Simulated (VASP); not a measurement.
# TaWC2 (R-3m) in VASP: a series of runs

TaWC2 is run at these levels: PBE, LDA+U; tasks: single point.

All numbers are computed with VASP 6.6.1; they aren't measurements. Logs are shortened: lines on timing, memory, paths and dates and some standing lists are left out, and cuts for length are marked.

## 1. The cell of the first run

It takes space group R-3m (No. 166, trigonal). Conventional cell: a = 3.205 Å, b = 3.205 Å, c = 15.605 Å, α = 90.00°, β = 90.00°, γ = 120.00°. W (site symmetry -3m) has 6 C at 2.25 Å within 3.0 Å. Within 3.0 Å of Ta (site symmetry -3m) lie 6 C at 2.27 Å. C (site symmetry 3m) has 3 W at 2.25 Å and 3 Ta at 2.27 Å within 3.0 Å.

## 2. Single point, PBE

Input file INCAR:

```
SYSTEM = TaWC2
PREC     = Accurate       ! precision mode
ENCUT    = 700            ! plane-wave cutoff, eV
EDIFF    = 1E-6           ! SCF threshold, eV
ISMEAR   = -1             ! smearing method
SIGMA    = 0.05           ! smearing width, eV
LREAL    = .FALSE.        ! projectors in reciprocal space
LASPH    = .TRUE.         ! aspherical terms in the spheres
NELM     = 120            ! most SCF steps
ALGO     = Normal         ! electronic algorithm
ISIF     = 2              ! what is computed and relaxed
LWAVE    = .FALSE.        ! write WAVECAR
LCHARG   = .TRUE.         ! write CHGCAR
GGA      = PE             ! functional
LELF     = .TRUE.         ! ELF
LVHAR    = .TRUE.       
NBANDS   = 26             ! bands
GGA_COMPAT= .FALSE.
```

Input file KPOINTS:

```
Automatic mesh
0
G
  10 10 10
  0 0 0
```

Input file POSCAR:

```
TaWC2
1.0
    1.6026836620      0.9253098436      5.2016768326
   -1.6026836620      0.9253098436      5.2016768326
    0.0000000000     -1.8506196874      5.2016768326
W Ta C
1 1 2
Direct
    0.0000000000      0.0000000000      0.0000000000
    0.5000000000      0.5000000000      0.5000000000
    0.2509330000      0.2509330000      0.2509330000
    0.7490670000      0.7490670000      0.7490670000
```

Potentials or basis: VASP PAW PBE potentials, release 64 (W_sv, Ta_sv_GW, C).

Run with:

```sh
cat potpaw_PBE.64/W_sv/POTCAR potpaw_PBE.64/Ta_sv_GW/POTCAR potpaw_PBE.64/C/POTCAR > POTCAR
mpirun -np 1 vasp_std > vasp.out
```

OUTCAR:

```text
SYSTEM = TaWC2
   PREC = Accurate
   ENCUT = 700
   EDIFF = 1E-6
   ISMEAR = -1
   LREAL = .FALSE.
   LASPH = .TRUE.
   NELM = 120
   ISIF = 2
   GGA = PE

 ion  position               nearest neighbor table
   1  0.000  0.000  0.000-   4 2.25   4 2.25   3 2.25   3 2.25   4 2.25   3 2.25   2 3.19   2 3.19
                             2 3.19   2 3.19   2 3.19   2 3.19
   2  0.500  0.500  0.500-   3 2.27   3 2.27   4 2.27   4 2.27   3 2.27   4 2.27   1 3.19   1 3.19
                             1 3.19   1 3.19   1 3.19   1 3.19
   3  0.251  0.251  0.251-   1 2.25   1 2.25   1 2.25   2 2.27   2 2.27   2 2.27
   4  0.749  0.749  0.749-   1 2.25   1 2.25   1 2.25   2 2.27   2 2.27   2 2.27

  LATTYP: Found a trigonal (rhomboedric) cell.
 ALAT       =     5.5210719157
 COS(alpha) =     0.8314693846

  Lattice vectors:

 A1 = (   1.6026836620,   0.9253098436,   5.2016768326)
 A2 = (  -1.6026836620,   0.9253098436,   5.2016768326)
 A3 = (   0.0000000000,  -1.8506196874,   5.2016768326)

Analysis of symmetry for initial positions (statically):
=====================================================================
 Subroutine PRICEL returns:
 Original cell was already a primitive cell.

 Routine SETGRP: Setting up the symmetry group for a
 trigonal (rhombohedral) supercell.

 Subroutine GETGRP returns: Found 12 space group operations
 (whereof 12 operations were pure point group operations)
 out of a pool of 12 trial point group operations.

The static configuration has the point symmetry D_3d.

Analysis of symmetry for dynamics (positions and initial velocities):
=====================================================================
 Subroutine PRICEL returns:
 Original cell was already a primitive cell.

 Routine SETGRP: Setting up the symmetry group for a
 trigonal (rhombohedral) supercell.

 Subroutine GETGRP returns: Found 12 space group operations
 (whereof 12 operations were pure point group operations)
 out of a pool of 12 trial point group operations.

The dynamic configuration has the point symmetry D_3d.

 Subroutine INISYM returns: Found 12 space group operations
 (whereof 12 operations are pure point group operations),
 and found     1 'primitive' translations

----------------------------------------------------------------------------------------

                                     Primitive cell

  volume of cell :      46.2839

  direct lattice vectors                    reciprocal lattice vectors
     1.602683662  0.925309844  5.201676833     0.311976725  0.180119846  0.064081900
    -1.602683662  0.925309844  5.201676833    -0.311976725  0.180119846  0.064081900
     0.000000000 -1.850619687  5.201676833     0.000000000 -0.360239692  0.064081900

  length of vectors
     5.521071916  5.521071916  5.521071916     0.365894965  0.365894965  0.365894965

  position of ions in fractional coordinates (direct lattice)
     0.000000000  0.000000000  0.000000000
     0.500000000  0.500000000  0.500000000
     0.250933000  0.250933000  0.250933000
     0.749067000  0.749067000  0.749067000

  ion indices of the primitive-cell ions
   primitive index   ion index
                 1           1
                 2           2
                 3           3
                 4           4

----------------------------------------------------------------------------------------

 KPOINTS: Automatic mesh

Automatic generation of k-mesh.
 Grid dimensions read from file:
 generate k-points for:   10   10   10

 Generating k-lattice:

  Cartesian coordinates                     Fractional coordinates (reciprocal lattice)
     0.031197672  0.018011985  0.006408190     0.100000000  0.000000000  0.000000000
    -0.031197672  0.018011985  0.006408190     0.000000000  0.100000000  0.000000000
     0.000000000 -0.036023969  0.006408190     0.000000000  0.000000000  0.100000000

  Length of vectors
     0.036589497  0.036589497  0.036589497

  Shift w.r.t. Gamma in fractional coordinates (k-lattice)
     0.000000000  0.000000000  0.000000000

 Subroutine IBZKPT returns following result:
 ===========================================

 Found    116 irreducible k-points:

 Following reciprocal coordinates:
            Coordinates               Weight
  0.000000  0.000000  0.000000      1.000000
  0.100000 -0.000000  0.000000      6.000000
  0.200000 -0.000000  0.000000      6.000000
  0.300000 -0.000000  0.000000      6.000000
  0.400000  0.000000  0.000000      6.000000
  0.500000 -0.000000  0.000000      3.000000
[... 16 lines left out ...]
  0.300000  0.300000  0.000000      6.000000
  0.400000  0.300000  0.000000     12.000000
 [... further k-points ...]
   k-points           NKPTS =    116   k-points in BZ     NKDIM =    116   number of bands    NBANDS=     26
   number of dos      NEDOS =    301   number of ions     NIONS =      4
   total plane-waves  NPLWV = 110592
   dimension x,y,z NGX =    48 NGY =   48 NGZ =   48
   dimension x,y,z NGXF=    96 NGYF=   96 NGZF=   96
   ions per type =               1   1   2
   NGX,Y,Z   is equivalent  to a cutoff of  14.45, 14.45, 14.45 a.u.
   NGXF,Y,Z  is equivalent  to a cutoff of  28.91, 28.91, 28.91 a.u.
 SYSTEM =  TaWC2
   PREC   = accura    normal or accurate (medium, high low for compatibility)
   ISTART =      0    job   : 0-new  1-cont  2-samecut
   ICHARG =      2    charge: 1-file 2-atom 10-const
   ISPIN  =      1    spin polarized calculation?
   LNONCOLLINEAR =      F non collinear calculations
   LSORBIT =      F    spin-orbit coupling
   LASPH  =      T    aspherical Exc in radial PAW
   ENCUT  =  700.0 eV  51.45 Ry    7.17 a.u.  11.91 11.91 11.91*2*pi/ulx,y,z
   NELM   =    120;   NELMIN=  2; NELMDL= -5     # of ELM steps
   EDIFF  = 0.1E-05   stopping-criterion for ELM
   LREAL  =      F    real-space projection
[... 7 lines left out ...]
   TEBEG  =    0.0;   TEEND  =   0.0 temperature during run
   PSTRESS=    0.0 pullay stress
   NELECT =      35.0000    total number of electrons
   NUPDOWN=      -1.0000    fix difference up-down
   EMIN   =  10.00;   EMAX   =-10.00  energy-range for DOS
   EFERMI =   0.00;   METHOD = LEGACY
   ISMEAR =    -1;   SIGMA  =   0.05  broadening in eV -4-tet -1-fermi 0-gaus
   EFERMI_NEDOS =   21; number of points for ismear=-14 and -15
   IALGO  =     38    algorithm
   IMIX   =      4    mixing-type and parameters
     AMIX     =   0.40;   BMIX     =  1.00
     AMIX_MAG =   1.60;   BMIX_MAG =  1.00
  volume/ion in A,a.u.               =      11.57        78.08
  Fermi-wavevector in a.u.,A,eV,Ry     =   1.491492  2.818512 30.266825  2.224549
  Thomas-Fermi vector in A             =   2.604140
   LORBIT       =      0    0 simple, 1 ext, 2 COOP (PROOUT), +10 PAW based schemes
   GGA     = PE    functional components
   LHFCALC =     F    Hartree Fock is set to
   AEXX    =    0.0000 exact exchange contribution
   IVDW    =     0    specifies the selected vdW correction
   LEPSILON=     F    determine dielectric tensor
   LRPA    =     F    only Hartree local field effects (RPA)
 non-spin polarized calculation
  energy-cutoff  :      700.00
  volume of cell :       46.28
 maximum number of plane-waves:      1961
   NGX = 23   NGY = 23   NGZ = 23

 number of electron      34.9999999 magnetization

 Free energy of the ion-electron system (eV)
  ---------------------------------------------------
  ext. energy  EPLUGINS =         0.00000000
  ---------------------------------------------------
  free energy    TOTEN  =       -46.15965321 eV

  energy without entropy =      -46.14401401  energy(sigma->0) =      -46.15183361

 E-fermi :  11.4886     XC(G=0): -13.2414

 val. band max:       11.4793423893   @ k =  -0.1000   0.2000   0.1000
 cond. band min:      11.5056562723   @ k =  -0.3000   0.1000  -0.0000
 fundamental gap:      0.0263138831
 Fermi energy:        11.4885635068

 k-point     1 :       0.0000    0.0000    0.0000
  band No.  band energies     occupation
      1     -63.9024      2.00000
      2     -57.7550      2.00000
      3     -28.0947      2.00000
      4     -27.9634      2.00000
      5     -27.9634      2.00000
      6     -24.2744      2.00000
[... 18 lines left out ...]
     25      16.3838      0.00000
     26      17.2038      0.00000

 k-point     2 :       0.1000   -0.0000    0.0000
  band No.  band energies     occupation
      1     -63.9010      2.00000
      2     -57.7528      2.00000
      3     -28.0887      2.00000
      4     -27.9930      2.00000
      5     -27.9703      2.00000
      6     -24.2690      2.00000
[... 18 lines left out ...]
     25      17.1520      0.00000
     26      17.7357      0.00000

 k-point     3 :       0.2000   -0.0000    0.0000
  band No.  band energies     occupation
      1     -63.8972      2.00000
      2     -57.7470      2.00000
      3     -28.0736      2.00000
      4     -28.0693      2.00000
      5     -27.9885      2.00000
      6     -24.2550      2.00000
[... 18 lines left out ...]
     25      17.2718      0.00000
     26      19.1457      0.00000

 k-point     4 :       0.3000   -0.0000    0.0000
  band No.  band energies     occupation
      1     -63.8926      2.00000
      2     -57.7398      2.00000
      3     -28.1637      2.00000
      4     -28.0534      2.00000
      5     -28.0108      2.00000
      6     -24.2634      2.00000
[... 18 lines left out ...]
     25      16.9665      0.00000
     26      18.4632      0.00000

 k-point     5 :       0.4000    0.0000    0.0000
  band No.  band energies     occupation
      1     -63.8889      2.00000
      2     -57.7340      2.00000
      3     -28.2384      2.00000
      4     -28.0376      2.00000
      5     -28.0288      2.00000
      6     -24.3700      2.00000
[... 18 lines left out ...]
     25      17.5501      0.00000
     26      17.8845      0.00000

 k-point     6 :       0.5000   -0.0000    0.0000
  band No.  band energies     occupation
      1     -63.8875      2.00000
      2     -57.7317      2.00000
      3     -28.2667      2.00000
      4     -28.0357      2.00000
      5     -28.0316      2.00000
      6     -24.4104      2.00000
[... 427 lines left out ...]
 k-point    21 :      -0.3000    0.2000    0.0000
  band No.  band energies     occupation
      1     -63.8875      2.00000
      2     -57.7317      2.00000
      3     -28.2175      2.00000
      4     -28.0874      2.00000
      5     -28.0335      2.00000
      6     -24.3390      2.00000
[... 18 lines left out ...]
     25      16.4030      0.00000
     26      19.3304      0.00000

 k-point    22 :      -0.2000    0.2000    0.0000
  band No.  band energies     occupation
      1     -63.8905      2.00000
      2     -57.7364      2.00000
      3     -28.1791      2.00000
      4     -28.0501      2.00000
      5     -28.0456      2.00000
      6     -24.2846      2.00000
[... 18 lines left out ...]
     25      16.5576      0.00000
     26      19.0935      0.00000

 k-point    23 :       0.3000    0.3000    0.0000
  band No.  band energies     occupation
      1     -63.8927      2.00000
      2     -57.7398      2.00000
      3     -28.1651      2.00000
      4     -28.0545      2.00000
      5     -28.0112      2.00000
      6     -24.2622      2.00000
[... 18 lines left out ...]
     25      17.4018      0.00000
     26      17.9869      0.00000

 k-point    24 :       0.4000    0.3000    0.0000
  band No.  band energies     occupation
      1     -63.8901      2.00000
      2     -57.7358      2.00000
      3     -28.2049      2.00000
      4     -28.0449      2.00000
      5     -28.0366      2.00000
      6     -24.3150      2.00000
[... 18 lines left out ...]
     25      17.5637      0.00000
     26      18.5061      0.00000

 [... further k-points ...]
[... 5 lines left out ...]
  --------------------------------------------------------------------------------------
  -------------------------------------------------------------------------------------
  Total       -5.6514063     -5.6514063     -5.6251873      0.0000000      0.0000000      0.0000000
  in kB     -195.6309248   -195.6309248   -194.7233184      0.0000000      0.0000000      0.0000000
  external PRESSURE =    -195.3283893 kB  Pullay stress =       0.0000000 kB

 VOLUME and BASIS-vectors are now :
 -----------------------------------------------------------------------------
  energy-cutoff  :      700.00
  volume of cell :       46.28
      direct lattice vectors                 reciprocal lattice vectors
     1.602683662  0.925309844  5.201676833     0.311976725  0.180119846  0.064081900
    -1.602683662  0.925309844  5.201676833    -0.311976725  0.180119846  0.064081900
     0.000000000 -1.850619687  5.201676833     0.000000000 -0.360239692  0.064081900

 POSITION                                       TOTAL-FORCE (eV/Angst)
 -----------------------------------------------------------------------------------
      0.00000      0.00000      0.00000         0.000000      0.000000     -0.000000
      0.00000     -0.00000      7.80252        -0.000000      0.000000     -0.000000
      0.00000     -0.00000      3.91582         0.000000     -0.000000      0.024697
      0.00000     -0.00000     11.68921         0.000000      0.000000     -0.024697
 -----------------------------------------------------------------------------------
    total drift:                                0.000000      0.000000     -0.000000

  FREE ENERGIE OF THE ION-ELECTRON SYSTEM (eV)
  ---------------------------------------------------
  free  energy   TOTEN  =       -46.1596532074 eV

  energy  without entropy=      -46.1440140083  energy(sigma->0) =      -46.15183361
```

It took 11 min on 1 thread of AMD EPYC 7R13 (Zen 3), shared host; peak memory 0.47 GiB.

What came out:

```yaml
Free_energy: -46.1597 eV
Pressure: -19.5 GPa
Largest_force: 0.025 eV/Å
Band_gap_on_the_k_mesh: zero (an odd number of electrons rules out a gap without spin polarisation)
```

Forces in eV/Å, atoms in the order of the input:
```
W    0.000  0.000  0.000
Ta   0.000  0.000  0.000
C    0.000  0.000  0.025
C    0.000  0.000 -0.025
```

Caveat: the cell stands under tension; spin-orbit coupling is left out, which moves the levels of the heavy elements; an odd number of electrons without spin polarisation forces a metal; a magnetic or distorted state may lie lower.

## 3. Single point, LDA+U

This run uses another cell than the first one, of 10.92 Å³/atom.

Input file INCAR:

```
  ALGO = Normal
  EDIFF = 1E-6
  ENCUT = 700
  GGA = CA
  GGA_COMPAT = F
  ISIF = 2
  ISMEAR = -1
  LASPH = T
  LCHARG = T
  LDAU = T
  LDAUJ = 0 0 0
  LDAUL = 2 2 -1
  LDAUPRINT = 1
  LDAUTYPE = 2
  LDAUU = 6 6 0
  LELF = T
  LMAXMIX = 4
  LREAL = F
  LVHAR = T
  LWAVE = F
  NBANDS = 26
  NELM = 200
  PREC = Accurate
  SIGMA = 0.05
```

Input file KPOINTS:

```
k-points
0
Gamma
  10 10 10
```

Input file POSCAR:

```
TaWC2
1.0
    1.5718551461      0.9075109917      5.1016196719
   -1.5718551461      0.9075109917      5.1016196719
    0.0000000000     -1.8150219835      5.1016196719
W Ta C
1 1 2
Direct
    0.0000000000      0.0000000000      0.0000000000
    0.5000000000      0.5000000000      0.5000000000
    0.2509330000      0.2509330000      0.2509330000
    0.7490670000      0.7490670000      0.7490670000
```

Potentials or basis: VASP PAW LDA potentials, release 64 (W_sv, Ta_sv_GW, C).

Run with:

```sh
cat potpaw_LDA.64/W_sv/POTCAR potpaw_LDA.64/Ta_sv_GW/POTCAR potpaw_LDA.64/C/POTCAR > POTCAR
mpirun -np 1 vasp_std > vasp.out
```

Run time: 14 min. Hardware: 1 thread of AMD EPYC 7R43 (Zen 3), shared host; peak memory 0.4 GiB.

Results (log left out):

| Item | Value |
| --- | --- |
| Free energy | -38.6443 eV |
| Pressure | -0.5 GPa |
| Largest force | 0.047 eV/Å |
| Band gap on the k mesh | zero (an odd number of electrons rules out a gap without spin polarisation) |

Forces on the atoms (eV/Å):
```
W    0.000  0.000  0.000
Ta   0.000  0.000  0.000
C    0.000  0.000  0.047
C    0.000  0.000 -0.047
```

Levels at points of the mesh, in eV from the Fermi level:
```
           k point  band 16  band 17  band 18  band 19  band 20  band 21
(0.00, 0.00, 0.00)    -1.91    -1.12    -1.12    -1.07    -0.10    -0.10
(0.50, 0.00, 0.00)    -4.53    -1.44    -0.70     1.60     2.17     3.45
(0.50, 0.50, 0.00)    -2.54    -2.48     1.44     1.80     1.88     2.60
(0.50, 0.50, 0.50)    -4.43    -0.97    -0.97     0.03     0.49     0.49
```

Eigenvalues of the final occupation matrices:
```tsv
site	spin	trace	eigenvalues
site 1 d	1	1.64	0.31 0.31 0.33 0.35 0.35
site 1 d	2	1.64	0.31 0.31 0.33 0.35 0.35
site 2 d	1	1.07	0.18 0.18 0.19 0.25 0.25
site 2 d	2	1.07	0.18 0.18 0.19 0.25 0.25
```

Caveat: spin-orbit coupling is left out, which moves the levels of the heavy elements; an odd number of electrons without spin polarisation forces a metal; a magnetic or distorted state may lie lower; U without spin polarisation on a metal has little footing; the U is typed as a test and isn't derived for this compound.

The gap in the log of VASP goes by the Fermi energy; the results here count the filled bands.